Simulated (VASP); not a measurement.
# GaN (n.b) in VASP: single point with PBEsol

Aim: the single point of GaN (n.b) with PBEsol.

All numbers are computed with VASP 6.6.1; they aren't measurements. Logs are shortened: lines on timing, memory, paths and dates and some standing lists are left out, and cuts for length are marked.

**1. The cell of the first run**

The cell holds a slab with vacuum, 2 atoms: a = 3.226 Å, b = 3.226 Å, c = 21.960 Å, α = 90.00°, β = 90.00°, γ = 120.00°.

**2. Single point, PBEsol**

Contents of INCAR:

```
PREC     = Accurate       # precision mode
ENCUT    = 520            # plane-wave cutoff, eV
EDIFF    = 1E-6           # SCF threshold, eV
ISMEAR   = 0              # smearing method
SIGMA    = 0.04           # smearing width, eV
LREAL    = F              # projectors in reciprocal space
LASPH    = T              # aspherical terms in the spheres
NELM     = 120            # most SCF steps
ALGO     = Normal         # electronic algorithm
ISIF     = 2              # what is computed and relaxed
LWAVE    = F              # write WAVECAR
LCHARG   = F              # write CHGCAR
LDIPOL   = T            
IDIPOL   = 3            
DIPOL    = 0.5 0.5 0.651
GGA      = PS             # functional
NBANDS   = 16             # bands
GGA_COMPAT= F            
NELMDL   = -8
```

Contents of KPOINTS:

```
Automatic mesh
0
Gamma
  12 12 1
```

Contents of POSCAR:

```
GaN
1.0
    3.2262872128      0.0000000000      0.0000000000
   -1.6131436064      2.7940466862      0.0000000000
    0.0000000000      0.0000000000     21.9600000000
Ga N
1 1
Direct
    0.3333333333      0.6666666667      0.6503674555
    0.0000000000      0.0000000000      0.6511252542
```

Potentials or basis: VASP PAW PBE potentials, release 64 (Ga_d, N).

Started as:

```console
cat potpaw_PBE.64/Ga_d/POTCAR potpaw_PBE.64/N/POTCAR > POTCAR
mpirun -np 1 vasp_std > vasp.out
```

OUTCAR:

```text
PREC = Accurate
   ENCUT = 520
   EDIFF = 1E-6
   ISMEAR = 0
   LREAL = F
   LASPH = T
   NELM = 120
   ISIF = 2
   GGA = PS
   NELMDL = -8

 ion  position               nearest neighbor table
   1  0.333  0.667  0.650-   2 1.86   2 1.86   2 1.86
   2  0.000  0.000  0.651-   1 1.86   1 1.86   1 1.86

  LATTYP: Found a hexagonal cell.
 ALAT       =     3.2262872128
 C/A-ratio  =     6.8065855739

  Lattice vectors:

 A1 = (   3.2262872128,   0.0000000000,   0.0000000000)
 A2 = (  -1.6131436064,   2.7940466862,   0.0000000000)
 A3 = (   0.0000000000,   0.0000000000,  21.9600000000)

Analysis of symmetry for initial positions (statically):
=====================================================================
 Subroutine PRICEL returns:
 Original cell was already a primitive cell.

 Routine SETGRP: Setting up the symmetry group for a
 hexagonal supercell.

 Subroutine GETGRP returns: Found  6 space group operations
 (whereof  6 operations were pure point group operations)
 out of a pool of 24 trial point group operations.

The static configuration has the point symmetry C_3v.

Analysis of symmetry for dynamics (positions and initial velocities):
=====================================================================
 Subroutine PRICEL returns:
 Original cell was already a primitive cell.

 Routine SETGRP: Setting up the symmetry group for a
 hexagonal supercell.

 Subroutine GETGRP returns: Found  6 space group operations
 (whereof  6 operations were pure point group operations)
 out of a pool of 24 trial point group operations.

The dynamic configuration has the point symmetry C_3v.

 Subroutine INISYM returns: Found  6 space group operations
 (whereof  6 operations are pure point group operations),
 and found     1 'primitive' translations

----------------------------------------------------------------------------------------

                                     Primitive cell

  volume of cell :     197.9562

  direct lattice vectors                    reciprocal lattice vectors
     3.226287213  0.000000000  0.000000000     0.309953806  0.178951913  0.000000000
    -1.613143606  2.794046686  0.000000000     0.000000000  0.357903826  0.000000000
     0.000000000  0.000000000 21.960000000     0.000000000  0.000000000  0.045537341

  length of vectors
     3.226287213  3.226287213 21.960000000     0.357903826  0.357903826  0.045537341

  position of ions in fractional coordinates (direct lattice)
     0.333333333  0.666666667  0.650367456
     0.000000000  0.000000000  0.651125254

  ion indices of the primitive-cell ions
   primitive index   ion index
                 1           1
                 2           2

----------------------------------------------------------------------------------------

 KPOINTS: Automatic mesh

Automatic generation of k-mesh.
 Grid dimensions read from file:
 generate k-points for:   12   12    1

 Generating k-lattice:

  Cartesian coordinates                     Fractional coordinates (reciprocal lattice)
     0.025829484  0.014912659  0.000000000     0.083333333 -0.000000000  0.000000000
     0.000000000  0.029825319  0.000000000     0.000000000  0.083333333  0.000000000
     0.000000000  0.000000000  0.045537341     0.000000000  0.000000000  1.000000000

  Length of vectors
     0.029825319  0.029825319  0.045537341

  Shift w.r.t. Gamma in fractional coordinates (k-lattice)
     0.000000000  0.000000000  0.000000000

 Subroutine IBZKPT returns following result:
 ===========================================

 Found     19 irreducible k-points:

 Following reciprocal coordinates:
            Coordinates               Weight
  0.000000  0.000000  0.000000      1.000000
  0.083333 -0.000000  0.000000      6.000000
  0.166667 -0.000000  0.000000      6.000000
  0.250000  0.000000  0.000000      6.000000
  0.333333 -0.000000  0.000000      6.000000
  0.416667 -0.000000  0.000000      6.000000
[... 11 lines left out ...]
  0.333333  0.250000  0.000000     12.000000
  0.333333  0.333333  0.000000      2.000000
   k-points           NKPTS =     19   k-points in BZ     NKDIM =     19   number of bands    NBANDS=     16
   number of dos      NEDOS =    301   number of ions     NIONS =      2
   total plane-waves  NPLWV =  96768
   dimension x,y,z NGX =    24 NGY =   24 NGZ =  168
   dimension x,y,z NGXF=    48 NGYF=   48 NGZF=  336
   ions per type =               1   1
   NGX,Y,Z   is equivalent  to a cutoff of  12.37, 12.37, 12.72 a.u.
   NGXF,Y,Z  is equivalent  to a cutoff of  24.73, 24.73, 25.44 a.u.
 SYSTEM =  unknown system
   PREC   = accura    normal or accurate (medium, high low for compatibility)
   ISTART =      0    job   : 0-new  1-cont  2-samecut
   ICHARG =      2    charge: 1-file 2-atom 10-const
   ISPIN  =      1    spin polarized calculation?
   LNONCOLLINEAR =      F non collinear calculations
   LSORBIT =      F    spin-orbit coupling
   LASPH  =      T    aspherical Exc in radial PAW
   ENCUT  =  520.0 eV  38.22 Ry    6.18 a.u.   6.00  6.00 40.83*2*pi/ulx,y,z
   NELM   =    120;   NELMIN=  2; NELMDL= -8     # of ELM steps
   EDIFF  = 0.1E-05   stopping-criterion for ELM
   LREAL  =      F    real-space projection
   EDIFFG = 0.1E-04   stopping-criterion for IOM
   NSW    =      0    number of steps for IOM
   IBRION =     -1    ionic relax: 0-MD 1-quasi-New 2-CG
   NFREE  =      0    steps in history (QN), initial steepest desc. (CG)
   ISIF   =      2    stress and relaxation
   ISYM   =      2    0-nonsym 1-usesym 2-fastsym
   POTIM  = 0.5000    time-step for ionic-motion
   TEBEG  =    0.0;   TEEND  =   0.0 temperature during run
   PSTRESS=    0.0 pullay stress
   NELECT =      18.0000    total number of electrons
   NUPDOWN=      -1.0000    fix difference up-down
   EMIN   =  10.00;   EMAX   =-10.00  energy-range for DOS
   EFERMI =   0.00;   METHOD = LEGACY
   ISMEAR =     0;   SIGMA  =   0.04  broadening in eV -4-tet -1-fermi 0-gaus
   EFERMI_NEDOS =   21; number of points for ismear=-14 and -15
   IALGO  =     38    algorithm
   IMIX   =      4    mixing-type and parameters
     AMIX     =   0.40;   BMIX     =  1.00
     AMIX_MAG =   1.60;   BMIX_MAG =  1.00
  volume/ion in A,a.u.               =      98.98       667.94
  Fermi-wavevector in a.u.,A,eV,Ry     =   0.736166  1.391153  7.373555  0.541941
  Thomas-Fermi vector in A             =   1.829540
   LORBIT       =      0    0 simple, 1 ext, 2 COOP (PROOUT), +10 PAW based schemes
   GGA     = PS    functional components
   LHFCALC =     F    Hartree Fock is set to
   AEXX    =    0.0000 exact exchange contribution
   IVDW    =     0    specifies the selected vdW correction
   LEPSILON=     F    determine dielectric tensor
   LRPA    =     F    only Hartree local field effects (RPA)
 non-spin polarized calculation
 Gauss-broadening in eV      SIGMA  =   0.04
  energy-cutoff  :      520.00
  volume of cell :      197.96
 maximum number of plane-waves:      5400
 NGX is ok and might be reduce to    24
   NGX = 11   NGY = 11   NGZ = 81

 dipolmoment           0.000000      0.000000     -0.000000 electrons x Angstroem

 number of electron      18.0000004 magnetization

 dipolmoment           0.000000      0.000000      0.004770 electrons x Angstroem

 Free energy of the ion-electron system (eV)
  ---------------------------------------------------
  ext. energy  EPLUGINS =         0.00000000
  ---------------------------------------------------
  free energy    TOTEN  =       -12.23159582 eV

  energy without entropy =      -12.23159582  energy(sigma->0) =      -12.23159582

 E-fermi :  -3.9646     XC(G=0):  -1.9950

 val. band max:       -4.2162163556   @ k =   0.3333   0.3333   0.0000
 cond. band min:      -2.1276221809   @ k =   0.0000   0.0000   0.0000
 fundamental gap:      2.0885941747
 Fermi energy:        -3.9646296025

 k-point     1 :       0.0000    0.0000    0.0000
  band No.  band energies     occupation
      1     -19.4142      2.00000
      2     -17.5797      2.00000
      3     -17.5797      2.00000
      4     -17.3448      2.00000
      5     -17.3448      2.00000
      6     -16.6579      2.00000
[... 8 lines left out ...]
     15       2.8232      0.00000
     16       3.1334      0.00000

 k-point     2 :       0.0833   -0.0000    0.0000
  band No.  band energies     occupation
      1     -19.3624      2.00000
      2     -17.5835      2.00000
      3     -17.5608      2.00000
      4     -17.3530      2.00000
      5     -17.3460      2.00000
      6     -16.6202      2.00000
[... 8 lines left out ...]
     15       2.9724      0.00000
     16       3.2008      0.00000

 k-point     3 :       0.1667   -0.0000    0.0000
  band No.  band energies     occupation
      1     -19.2251      2.00000
      2     -17.5877      2.00000
      3     -17.5084      2.00000
      4     -17.3751      2.00000
      5     -17.3493      2.00000
      6     -16.5016      2.00000
[... 8 lines left out ...]
     15       3.3831      0.00000
     16       3.4093      0.00000

 k-point     4 :       0.2500    0.0000    0.0000
  band No.  band energies     occupation
      1     -19.0532      2.00000
      2     -17.5778      2.00000
      3     -17.4351      2.00000
      4     -17.4045      2.00000
      5     -17.3536      2.00000
      6     -16.2868      2.00000
[... 8 lines left out ...]
     15       3.7757      0.00000
     16       3.9055      0.00000
[... 229 lines left out ...]
 k-point    17 :       0.2500    0.2500    0.0000
  band No.  band energies     occupation
      1     -18.7682      2.00000
      2     -17.5658      2.00000
      3     -17.4431      2.00000
      4     -17.3810      2.00000
      5     -17.3012      2.00000
      6     -15.4677      2.00000
[... 8 lines left out ...]
     15       5.3358      0.00000
     16       5.4736      0.00000

 k-point    18 :       0.3333    0.2500    0.0000
  band No.  band energies     occupation
      1     -18.7248      2.00000
      2     -17.5580      2.00000
      3     -17.4467      2.00000
      4     -17.3891      2.00000
      5     -17.2895      2.00000
      6     -15.2214      2.00000
[... 8 lines left out ...]
     15       6.2540      0.00000
     16       6.3612      0.00000

 k-point    19 :       0.3333    0.3333    0.0000
  band No.  band energies     occupation
      1     -18.7059      2.00000
      2     -17.5611      2.00000
      3     -17.4442      2.00000
      4     -17.3958      2.00000
      5     -17.2890      2.00000
      6     -15.1204      2.00000
[... 8 lines left out ...]
     15       7.0253      0.00000
     16       7.3509      0.00000

------------------------ aborting loop because EDIFF is reached ----------------------------------------

 vacuum level on the upper side and lower side of the slab       (xc-potential included)         0.038        -0.054

  FORCE on cell =-STRESS in cart. coord.  units (eV):
  Direction    XX          YY          ZZ          XY          YZ          ZX
  --------------------------------------------------------------------------------------
  -------------------------------------------------------------------------------------
  Total       -1.5832147     -1.5832147     -0.0139315     -0.0000000      0.0000000      0.0000000
  in kB      -12.8139017    -12.8139017     -0.1127560     -0.0000000      0.0000000      0.0000000
  external PRESSURE =      -8.5801865 kB  Pullay stress =       0.0000000 kB

 VOLUME and BASIS-vectors are now :
 -----------------------------------------------------------------------------
  energy-cutoff  :      520.00
  volume of cell :      197.96
      direct lattice vectors                 reciprocal lattice vectors
     3.226287213  0.000000000  0.000000000     0.309953806  0.178951913  0.000000000
    -1.613143606  2.794046686  0.000000000     0.000000000  0.357903826  0.000000000
     0.000000000  0.000000000 21.960000000     0.000000000  0.000000000  0.045537341

 POSITION                                       TOTAL-FORCE (eV/Angst)
 -----------------------------------------------------------------------------------
     -0.00000      1.86270     14.28207        -0.000000     -0.000000      0.066785
      0.00000      0.00000     14.29871         0.000000      0.000000     -0.066785
 -----------------------------------------------------------------------------------
    total drift:                               -0.000006      0.000004     -0.000409

  FREE ENERGIE OF THE ION-ELECTRON SYSTEM (eV)
  ---------------------------------------------------
  free  energy   TOTEN  =       -12.2315958189 eV

  energy  without entropy=      -12.2315958189  energy(sigma->0) =      -12.23159582

 vacuum level on the upper side and lower side of the slab         1.227         1.132
```

It took 2.4 min on 1 thread of Intel Xeon 8259CL, shared host; peak memory 0.32 GiB.

What came out:

| Quantity | Value |
| --- | --- |
| Free energy | -12.2316 eV |
| Largest force | 0.067 eV/Å |
| Band gap on the k mesh | 2.09 eV, indirect (least direct gap 2.44 eV) |

Forces in eV/Å, atoms in the order of the input:
```
Ga   0.000  0.000  0.067
N    0.000  0.000 -0.067
```

Caveat: the PAW data sets were made with another functional, which shifts forces and pressure a little.
